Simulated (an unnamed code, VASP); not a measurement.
## One calculation of CO2, two programs

```xyz
12
Lattice="6.2054 0.0000 0.0000 0.0000 6.2054 0.0000 0.0000 0.0000 6.5119" Properties=species:S:1:pos:R:3 pbc="T T T"
C     0.0000    0.0000    0.0000
C     3.1027    0.0000    3.2560
C     3.1027    3.1027    0.0000
C     0.0000    3.1027    3.2560
O     0.6918    0.6918    0.7260
O     2.4109    5.5136    3.9819
O     3.7945    2.4109    5.7859
O     5.5136    3.7945    2.5300
O     5.5136    5.5136    5.7859
O     3.7945    0.6918    2.5300
O     2.4109    3.7945    0.7260
O     0.6918    2.4109    3.9819
```

Alike in both runs: task single point; functional PBE; k mesh 4 × 4 × 4; occupations gaussian, width 0.05 eV; no spin polarisation.

|  | VASP | unnamed code |
| --- | --- | --- |
| version | VASP 6.6.1 | unnamed code |
| potentials or method | VASP PAW PBE potentials, release 64 (C, O) | scalar-relativistic, plane waves, PAW |
| plane-wave cutoff (eV) | 520 | 520 |
| valence electrons in the cell | 64 | 64 |

The unnamed code gave:

| Item | Value |
| --- | --- |
| gap on the k mesh at the Fermi level (eV) | 6.23 |
| least direct gap on the mesh (eV) | 6.23 |
| pressure (GPa) | -8.8 |
| traceless stress, the component that is largest in VASP (GPa) | -0.63 |
| rms of the force components (eV/Å) | 1.968 |

**Question.** What did VASP give for the same quantities?

**Answer.** gap on the k mesh at the Fermi level (eV): 6.21; least direct gap on the mesh (eV): 6.21; pressure (GPa): -8.0; traceless stress, the component that is largest in VASP (GPa): -0.57; rms of the force components (eV/Å): 1.753.

Atom by atom the forces differ by 0.215 eV/Å (rms over components). The functional is the same, so the differences come from potentials, cutoffs and numerics.

Noted on VASP's run: the standard files for N, O and F lose accuracy on very short bonds.

Cost of the runs:

- unnamed code: 4.8 s of wall time on 2 threads of an Intel Xeon 6975P-C (Granite Rapids), started by `dft run input.yaml --threads 2 --pin off --max-ram 4096MiB --backend cpu --events-out ev --progress --plain --runs-dir out`.

Each time is that of a single run on a shared host, so it is rough. A run may also have computed things that aren't shown. The unnamed code was a development build. These times show the scale of the cost.
